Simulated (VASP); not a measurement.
Runs of VASP 6.6.1 on C. The structure is that of space group P6_3/mmc (No. 194), or close to it. The cells are those of the table. 

```csv
task,cell,k mesh,cutoff (eV),gap on the mesh (eV),pressure (GPa)
single point,"a = 2.566, b = 2.566, c = 7.127 Å, angles 90.0, 90.0, 120.0°, 4 atoms",24 × 24 × 8,520,none,-28.8
single point,"a = 2.423, b = 2.423, c = 5.645 Å, angles 90.0, 90.0, 120.0°, 4 atoms",24 × 24 × 8,520,none,(a)
single point,"a = 2.398, b = 2.398, c = 5.242 Å, angles 90.0, 90.0, 120.0°, 4 atoms",24 × 24 × 8,520,none,41.0
relaxation of cell and atoms,"relaxed from a = 2.456, b = 2.456, c = 7.036 Å, angles 90.0, 90.0, 120.0°, 4 atoms",18 × 18 × 6,600,none,0.0
single point,"a = 2.456, b = 2.456, c = 7.036 Å, angles 90.0, 90.0, 120.0°, 4 atoms",18 × 18 × 6,520,none,0.7
```

Alike in all rows: level r2SCAN; potentials or basis VASP PAW PBE potentials, release 64 (C); no spin polarisation; smearing gaussian 0.1 eV.

Estimate the missing entries.

(a) 20.8.

Caveats: the PAW data sets were made with another functional, which shifts forces and pressure a little; the cell stands under pressure (at least some runs); the stress differs along the axes, from -43 to -0 GPa (at least some runs).

A gap of «none» marks levels without a gap at the run's occupations.

Wall time of the runs with 4 atoms in the input: r2SCAN single point (4 runs), 2.1 to 12 min each; r2SCAN cell relaxation, 23 min. They ran on one MPI rank of Intel Xeon 6975P-C (Granite Rapids) or Intel Xeon 8481C. Launch command: `mpirun -np 1 vasp_std > vasp.out`. The times give a sense of scale, and aren't a controlled comparison. The hosts were shared, so the times are rough.
